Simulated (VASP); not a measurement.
Set up this calculation in VASP 6.6.1, as the native input.

```yaml
Task: relaxation of cell and atoms
Functional: BLYP
Potentials_or_basis: VASP PAW PBE potentials, release 64 (Fe)
Cutoff: 600 eV
k_mesh: 9 × 9 × 13
Occupations: fermi-dirac, width 0.1 eV
Spin: no spin polarisation
Dipole_correction: no
Further_INCAR_settings: ALGO = Normal; EDIFF = 1e-06; IBRION = 2; EDIFFG = -0.01; NSW = 80; ISIF = 3
```

The structure of Fe lies in POSCAR:

```
Fe
1.0
    4.0524593180      0.0000000000      0.0000000000
   -2.0262296590      3.5095327172      0.0000000000
    0.0000000000      0.0000000000      2.4841575619
Fe
3
Direct
    0.0000000000      0.0000000000      0.0000000000
    0.3333333333      0.6666666667      0.5000000000
    0.6666666667      0.3333333333      0.5000000000
```

This isn't the form of Fe at room conditions, which is bcc.

These files were run (other wordings do the same):

INCAR

```
SYSTEM = Fe
PREC = Accurate
ENCUT = 600
EDIFF = 1E-6
ISMEAR = -1
SIGMA = 0.1
LREAL = .False.
LASPH = .True.
NELM = 100
ALGO = Normal
ISIF = 3
LWAVE = .False.
LCHARG = .False.
GGA = B5
ALDAX = 1.0
AGGAX = 1.0
AGGAC = 1.0
ALDAC = 0.0
IBRION = 2
NSW = 80
EDIFFG = -0.01
```

KPOINTS

```
Automatic mesh
0
Gamma
  9 9 13
  0 0 0
```

Potentials or basis: VASP PAW PBE potentials, release 64 (Fe).

The run is started by

```bash
$ cat potpaw_PBE.64/Fe/POTCAR > POTCAR
$ mpirun -np 1 vasp_std > vasp.out
```

It gave:

| Quantity | Value |
| --- | --- |
| Relaxed volume | 10.84 Å³/atom |
| Relaxed cell | a = 3.905 Å, b = 3.905 Å, c = 2.464 Å, α = 90.00°, β = 90.00°, γ = 120.00° |
| Space group after relaxing (to 0.1 Å) | P6/mmm (No. 191) |
| Energy gained by relaxing | 58.4 meV/atom |
| Ionic steps | 6 |
| Pressure after relaxing | 0.1 GPa |
| Band gap on the k mesh | zero (bands 12 and 13 overlap by 1.34 eV) |

Caveat: the PAW data sets were made with another functional, which shifts forces and pressure a little; the run has no spin polarisation.

It took 7.3 min on 1 thread of Intel Xeon 8259CL, with other jobs on the host, peak memory 0.19 GiB.
